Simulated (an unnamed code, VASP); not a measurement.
## One calculation of Zr27H6C3O55, two programs

```
Zr O C H
1.0
    10.79752    0.00000    0.00000
     5.39876    9.35093    0.00000
     0.00000    0.00000   22.84678
Zr O C H
27 55 3 6
Direct
  0.11111 0.11111 0.14158
  0.44444 0.11111 0.14158
  0.77778 0.11111 0.14158
  0.11111 0.44444 0.14158
  0.44444 0.44444 0.14158
  0.77778 0.44444 0.14158
  0.11111 0.77778 0.14158
  0.44444 0.77778 0.14158
  0.77778 0.77778 0.14158
  0.88591 0.22714 0.27214
  0.22205 0.22344 0.26904
  0.55061 0.22111 0.27041
  0.89038 0.55941 0.26970
  0.22306 0.55219 0.26834
  0.54769 0.56181 0.26954
  0.88968 0.88487 0.27123
  0.21808 0.88821 0.26903
  0.55745 0.88725 0.26866
  0.99923 0.00137 0.39892
  0.33519 0.99796 0.39836
  0.66538 0.99885 0.39777
  0.99492 0.33390 0.39831
  0.32806 0.33482 0.39764
  0.66564 0.33567 0.39900
  0.00515 0.66271 0.39936
  0.33283 0.66387 0.39808
  0.66571 0.66685 0.39731
  0.11287 0.11261 0.42897
  0.44554 0.11719 0.43254
  0.77900 0.10768 0.43238
  0.10803 0.44837 0.43127
  0.44659 0.44559 0.43192
  0.77494 0.45017 0.43116
  0.10921 0.78382 0.42922
  0.43936 0.78089 0.42945
  0.78384 0.77645 0.43001
  0.88889 0.22222 0.17374
  0.22222 0.22222 0.17374
  0.55556 0.22222 0.17374
  0.88889 0.55556 0.17374
  0.22222 0.55556 0.17374
  0.55556 0.55556 0.17374
  0.88889 0.88889 0.17374
  0.22222 0.88889 0.17374
  0.55556 0.88889 0.17374
  0.00095 0.00185 0.30209
  0.33619 0.99649 0.30041
  0.66762 0.00053 0.30320
  0.00511 0.33636 0.30117
  0.33855 0.32911 0.30176
  0.66373 0.33883 0.30139
  0.99786 0.66635 0.30149
  0.33820 0.66320 0.30086
  0.66625 0.66507 0.30490
  0.11361 0.11139 0.23644
  0.44839 0.10790 0.23602
  0.78057 0.11213 0.23926
  0.11062 0.44719 0.23720
  0.44048 0.44663 0.23700
  0.77659 0.44298 0.23807
  0.11233 0.77337 0.23721
  0.43726 0.77978 0.23595
  0.77463 0.77795 0.23708
  0.89525 0.21807 0.36703
  0.22399 0.21847 0.36737
  0.55384 0.22470 0.36776
  0.89276 0.55984 0.36619
  0.21979 0.55908 0.36754
  0.55993 0.55037 0.36665
  0.88639 0.88979 0.36655
  0.22424 0.88991 0.36771
  0.55577 0.88586 0.36614
  0.00000 0.00000 0.10942
  0.33333 0.00000 0.10942
  0.66667 0.00000 0.10942
  0.00000 0.33333 0.10942
  0.33333 0.33333 0.10942
  0.66667 0.33333 0.10942
  0.00000 0.66667 0.10942
  0.33333 0.66667 0.10942
  0.66667 0.66667 0.10942
  0.66633 0.33234 0.50651
  0.66814 0.33680 0.56032
  0.75670 0.37141 0.59643
  0.57264 0.29590 0.59809
  0.83394 0.27747 0.62330
  0.69101 0.46309 0.62360
  0.82613 0.39281 0.56853
  0.50109 0.27252 0.56929
  0.63771 0.20454 0.62529
  0.50803 0.37797 0.62768
```

Alike in both runs: task single point; functional PBE; dispersion D3(BJ); k mesh 1 × 1 × 1; occupations gaussian, width 0.03 eV; no spin polarisation.

|  | VASP | unnamed code |
| --- | --- | --- |
| version | VASP 6.6.1 | unnamed code |
| potentials or method | VASP PAW PBE potentials, release 64 (Zr_sv, O, C, H) | scalar-relativistic, plane waves, PAW |
| plane-wave cutoff (eV) | 520 | 420 |
| valence electrons in the cell | 672 | 672 |

The unnamed code gave:

| Item | Value |
| --- | --- |
| rms of the force components (eV/Å) | 0.559 |

Q: What did VASP give for the same quantities?

A: rms of the force components (eV/Å): 0.556.

Atom by atom the forces differ by 0.037 eV/Å (rms over components).

The k mesh is coarse, so the values compare programs but aren't converged.

Cost of the runs:

|  | VASP | unnamed code |
| --- | --- | --- |
| wall time | not given | 2.4 s |
| run on | 4 cores (one MPI rank each) | 4 threads |
| processor | Intel Xeon Platinum 8375C (Ice Lake) | AMD EPYC 7R13 (Zen 3) |
| GPUs | none | 1 NVIDIA H100 GPU |
| launch command | `mpirun -np 4 vasp_gam > vasp.out` | not recorded |

Each run was timed once on a host shared with other jobs, which can slow it. A time includes anything else that the run computed. The unnamed code was a development build. These times show the scale of the cost.
